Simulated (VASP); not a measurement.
MoS2: single point with PBE+D3(BJ)

Crystal: MoS2.

```xyz
3
Lattice="1.5741 0.9088 5.9855 -1.5741 0.9088 5.9855 0.0000 -1.8176 5.9855" Properties=species:S:1:pos:R:3 pbc="T T T"
Mo    0.0000    0.0000    0.0000
S     0.0000    0.0000   13.5644
S     0.0000    0.0000    4.3920
```

```yaml
Program: VASP 6.6.1
Task: single point
Functional: PBE
Dispersion: D3(BJ)
Potentials_or_basis: VASP PAW PBE potentials, release 64 (Mo_sv, S)
Cutoff: 520 eV
k_mesh: 8 × 8 × 8
Occupations: gaussian, width 0.05 eV
Spin: collinear spin
Starting_moments: "[0.05, 0.0, 0.0] μB"
Dipole_correction: no
Further_INCAR_settings: ALGO = Normal; EDIFF = 1e-06; NBANDS = 24
```

```yaml
Pressure: -0.4 GPa
Largest_force: 0.029 eV/Å
Band_gap_on_the_k_mesh: zero (filled and empty bands overlap)
Net_moment: 0.00 μB per cell
Valence_electrons_inside_the_program's_atomic_spheres: Mo 12.43; S 3.69
Dispersion_energy_per_atom: -0.443 eV
```

Forces in eV/Å, atoms in the order of the input:
```
Mo   0.000  0.000  0.000
S    0.000  0.000  0.029
S    0.000  0.000 -0.029
```

Levels at points of the mesh, in eV from the Fermi level:
Spin up:
| k point | band 11 | band 12 | band 13 | band 14 | band 15 | band 16 |
| --- | --- | --- | --- | --- | --- | --- |
| (0.00, 0.00, 0.00) | -1.47 | -0.83 | -0.83 | 0.00 | 0.00 | 3.18 |
| (0.50, 0.00, 0.00) | -2.75 | -1.97 | -1.33 | 1.29 | 2.11 | 3.12 |
| (0.50, 0.50, 0.00) | -2.82 | -2.42 | -1.70 | 1.29 | 1.78 | 3.77 |
| (0.50, 0.50, 0.50) | -0.81 | -0.81 | -0.18 | -0.18 | -0.10 | 3.37 |
Spin down:
| k point | band 9 | band 10 | band 11 | band 12 | band 13 | band 14 | band 15 | band 16 | band 17 | band 18 |
| --- | --- | --- | --- | --- | --- | --- | --- | --- | --- | --- |
| (0.00, 0.00, 0.00) | -3.76 | -1.48 | -1.47 | -0.83 | -0.83 | 0.00 | 0.00 | 3.18 | 3.18 | 6.30 |
| (0.50, 0.00, 0.00) | -5.37 | -4.04 | -2.75 | -1.97 | -1.33 | 1.29 | 2.11 | 3.12 | 3.97 | 5.59 |
| (0.50, 0.50, 0.00) | -4.50 | -3.91 | -2.82 | -2.42 | -1.70 | 1.29 | 1.78 | 3.77 | 4.72 | 4.92 |
| (0.50, 0.50, 0.50) | -3.73 | -3.73 | -0.81 | -0.81 | -0.18 | -0.18 | -0.10 | 3.37 | 3.37 | 6.46 |

It took 4.9 min on 1 thread of AMD EPYC 9R45 96-Core Processor (Zen 5), with other jobs on the host, peak memory 0.43 GiB.

Caveat: three body term missing.
